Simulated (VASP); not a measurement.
Set up this calculation in VASP 6.6.1, as the native input.

- Task: single point
- Functional: PBE
- Potentials or basis: VASP PAW PBE potentials, release 64 (Hf_pv, Zn, O, H)
- Cutoff: 520 eV
- k mesh: 1 × 1 × 1
- Occupations: fermi-dirac, width 0.01 eV
- Spin: collinear spin
- Starting moments: [-0.01, 0.0, 0.0, -0.01, 0.0, -0.01, 0.0, 0.02, 0.0, 0.01, 0.01, 0.02, 0.03, 0.01, 0.01, 0.01, 0.05, 0.0, 0.06, 0.2, 0.13, 0.26, 0.17, 0.08, 0.0] μB
- Fixed moment: 1 μB
- Dipole correction: no
- Further INCAR settings: ALGO = Normal; EDIFF = 1e-06; NBANDS = 112

The structure of Hf7ZnHO16 (a cell with a defect) lies in POSCAR:

```
Hf7ZnHO16
1.0
   -0.8929106187      5.2124939765      5.2775973300
    4.2687115496      0.0000000000      5.2725637241
    5.1616221682      5.2124939765     -0.0050336059
Hf Zn O H
7 1 16 1
Direct
    0.4480823210      0.2670521497      0.0118680418
    0.9501478854      0.7746700378      0.5050508619
    0.0262340741      0.7739265229      0.9361855183
    0.5227714304      0.2770195565      0.4390944560
    0.0810387725      0.2186394446      0.4747439697
    0.5578722335      0.7408108962      0.9703356311
    0.9935332394      0.2253058955      0.0465996551
    0.4748399180      0.7201945626      0.5288011549
    0.1323154851      0.8491415887      0.6000491624
    0.6481345853      0.3414327728      0.0903313652
    0.1121447293      0.4172869061      0.1331397762
    0.6312778580      0.9287951888      0.6376650327
    0.3638750255      0.6597997153      0.8917184746
    0.8798076301      0.1607281745      0.3771852239
    0.4062077862      0.0872030850      0.3596381589
    0.9042552311      0.5812994291      0.8572870695
    0.3056151843      0.0312005066      0.0392201382
    0.8064799874      0.5262633230      0.5468389139
    0.0419681389      0.1307530054      0.7936788837
    0.5537131980      0.6151498725      0.2856872140
    0.2050214855      0.4665108515      0.4609788909
    0.7046831562      0.9687827106      0.9588032524
    0.4777496844      0.3600822976      0.6976124825
    0.9637501536      0.8719214219      0.1913810590
    0.7733848079      0.4472523371      0.6980450165
```

The input as run:

INCAR

```
SYSTEM = Hf7ZnHO16
PREC = Accurate
ENCUT = 520
EDIFF = 1E-6
ISMEAR = -1
SIGMA = 0.01
LREAL = .FALSE.
LASPH = .TRUE.
NELM = 200
ALGO = Normal
ISIF = 2
LWAVE = .FALSE.
LCHARG = .FALSE.
ISPIN = 2
MAGMOM = -0.01 0 0 -0.01 0 -0.01 0 0.02 0 0.01 0.01 0.02 0.03 0.01 0.01 0.01 0.05 0 0.06 0.2 0.13 0.26 0.17 0.08 0
LORBIT = 11
NUPDOWN = 1.0
LMAXMIX = 4
GGA = PE
NBANDS = 112
GGA_COMPAT = .FALSE.
```

KPOINTS

```
regular mesh
0
G
  1 1 1
  0 0 0
```

Potentials or basis: VASP PAW PBE potentials, release 64 (Hf_pv, Zn, O, H).

Launch:

```bash
$ cat potpaw_PBE.64/Hf_pv/POTCAR potpaw_PBE.64/Zn/POTCAR potpaw_PBE.64/O/POTCAR potpaw_PBE.64/H/POTCAR > POTCAR
$ mpirun -np 1 vasp_gam > vasp.out
```

It gave:

```
Pressure                                              : -1.8 GPa
Largest force                                         : 0.409 eV/Å
Net moment                                            : 1.00 μB per cell
Site moments                                          : Hf -0.02, -0.01 (each value once); Zn +0.01; O +0.00, +0.01, +0.03, +0.04, +0.05, +0.18, +0.11, +0.21, +0.15, +0.07 (each value once); H +0.00 μB
Valence electrons inside the program's atomic spheres : Hf 8.38, 8.39, 8.34, 8.35, 8.36, 8.33 (each value once); Zn 10.62; O 5.10, 5.08, 5.09, 5.06, 5.15, 5.03, 5.04 (each value once); H 0.74
```

Caveat: the k points lie up to 1.11 Å⁻¹ apart, too coarse for converged energies, forces and pressures; the total moment is fixed, so each spin has its own Fermi level and the state may be an excited one.

Run time: 3.6 min on 1 thread of Intel(R) Xeon(R) Processor (Emerald Rapids) (shared host), peak memory 0.52 GiB.
